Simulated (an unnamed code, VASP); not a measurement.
## One calculation of MoS2, two programs

INCAR

```
SYSTEM = MoS2
ALGO = Normal ; EDIFF = 1E-6
EDIFFG = -5E-4 ; ENCUT = 520
IBRION = 2 ; ISIF = 2
ISMEAR = 0 ; KPAR = 2
LASPH = .TRUE. ; LCHARG = .FALSE.
LREAL = .FALSE. ; LWAVE = .FALSE.
NELM = 100 ; NSW = 80
PREC = Accurate ; SIGMA = 0.01
```

The input KPOINTS:

```
k-points
0
G
  12 12 1
  0 0 0
```

The input POSCAR:

```
MoS2
1.0
    3.1550000000      0.0000000000      0.0000000000
   -1.5775000000      2.7323101489      0.0000000000
    0.0000000000      0.0000000000     28.0000000000
Mo S
2 4
Direct
    0.3333333333      0.6666666667      0.3901785714
    0.6666666667      0.3333333333      0.6098214286
    0.6666666667      0.3333333333      0.4460714286
    0.6666666667      0.3333333333      0.3342857143
    0.0000000000      0.0000000000      0.6657142857
    0.0000000000      0.0000000000      0.5539285714
```

Input for the unnamed code:

```yaml
crystal:
  lattice:
    - [3.155, 0.0, 0.0]
    - [-1.5775, 2.7323101489, 0.0]
    - [0.0, 0.0, 28.0]
  atoms:
    - { symbol: Mo, position: [0.3333333333, 0.6666666667, 0.3901785714] }
    - { symbol: S, position: [0.6666666667, 0.3333333333, 0.4460714286] }
    - { symbol: S, position: [0.6666666667, 0.3333333333, 0.3342857143] }
    - { symbol: Mo, position: [0.6666666667, 0.3333333333, 0.6098214286] }
    - { symbol: S, position: [0.0, 0.0, 0.6657142857] }
    - { symbol: S, position: [0.0, 0.0, 0.5539285714] }
scf:
  occupations: { method: fixed }
output:
  forces: true
  stress: true
  eigenvalues: true
  write_density: true
  write_potential: true
  elf: true
  volumetric_format: npy
hamiltonian:
  xc: lda
basis:
  ecutwfc: 480
kpoints:
  mp_grid: { grid: [12, 12, 1] }
relax:
  f_tol: 0.0005
  max_steps: 60
```

Alike in both runs: task relaxation of the atoms; functional LDA; k mesh 12 × 12 × 1; no spin polarisation.

|  | VASP | unnamed code |
| --- | --- | --- |
| version | VASP 6.6.1 | unnamed code |
| potentials or method | VASP PAW LDA potentials, release 64 (Mo_sv, S) | scalar-relativistic, plane waves, PAW |
| plane-wave cutoff (eV) | 520 | 480 |
| occupations | gaussian, width 0.01 eV | fixed |
| valence electrons in the cell | 52 | 52 |

```tsv
	VASP	unnamed code	unnamed code less VASP
gap on the k mesh at the Fermi level, each at its own relaxed structure (eV)	0.99	0.96	-0.028
```

LDA's correlation is that of Perdew and Zunger in VASP and of Perdew and Wang (1992) in the unnamed code. The unnamed code's warnings: xc potential rough in thin density.

Run times:

|  | unnamed code | VASP |
| --- | --- | --- |
| wall time | 20 s | not given |
| run on | 8 threads | 2 cores (one MPI rank each) |
| processor | Intel Xeon Platinum 8259CL (Skylake/Cascade Lake) | AMD EPYC 9R14 (Zen 4) |
| launch command | `dft run input.yaml --threads 8 --pin off --max-ram 24576MiB --backend cpu --events-out ev --progress --plain --runs-dir out` | `mpirun -np 2 vasp_std > vasp.out` |

Each time is that of a single run on a host shared with other jobs, which can slow it. The unnamed code's time covers its whole relaxation, of 6 steps. The unnamed code was a development build. These times show the scale of the cost.
